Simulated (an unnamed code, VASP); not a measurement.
# LaO4: VASP beside the unnamed code

```
La O
1.0
    -2.01552    2.01552    5.03148
     2.01552   -2.01552    5.03148
     2.01552    2.01552   -5.03148
La O
1 4
Direct
  0.00000 0.00000 0.00000
  0.75000 0.25000 0.50000
  0.25000 0.75000 0.50000
  0.39572 0.39572 0.00000
  0.60428 0.60428 0.00000
```

Change from the starting cell: species swapped into the SrAl4 type (I4/mmm, No. 139).

Alike in both runs: task single point; functional PBE; k mesh 6 × 6 × 6; occupations gaussian, width 0.1 eV; no spin polarisation.

|  | VASP | unnamed code |
| --- | --- | --- |
| version | VASP 6.6.1 | unnamed code |
| potentials or method | VASP PAW PBE potentials, release 64 (La, O) | scalar-relativistic, plane waves, PAW |
| plane-wave cutoff (eV) | 520 | 420 |
| valence electrons in the cell | 35 | 35 |

```tsv
	VASP	unnamed code	unnamed code less VASP
gap on the k mesh at the Fermi level (eV)	none	none	-
pressure (GPa)	-20.6	-20.4	+0.18
traceless stress, the component that is largest in VASP (GPa)	-8.89	-8.91	-0.021
rms of the force components (eV/Å)	1.159	1.163	+0.0035
```

Atom by atom the forces differ by 0.004 eV/Å (rms over components). A gap of «none» marks a metal or a gap that the smearing closes.

The k mesh is coarse, so the values compare programs but aren't converged. Neither program's run includes spin-orbit coupling.

How long it took:

- unnamed code: 4.9 s of wall time on 1 thread of an AMD EPYC 7R43 (Zen 3), started by `dft run input.yaml --threads 1 --pin off --max-ram 2560MiB --backend cpu --events-out ev --progress --plain --runs-dir out`.

Each time is that of a single run on a host shared with other jobs, which can slow it. A time includes anything else that the run computed. The unnamed code was a development build. These times show the scale of the cost.
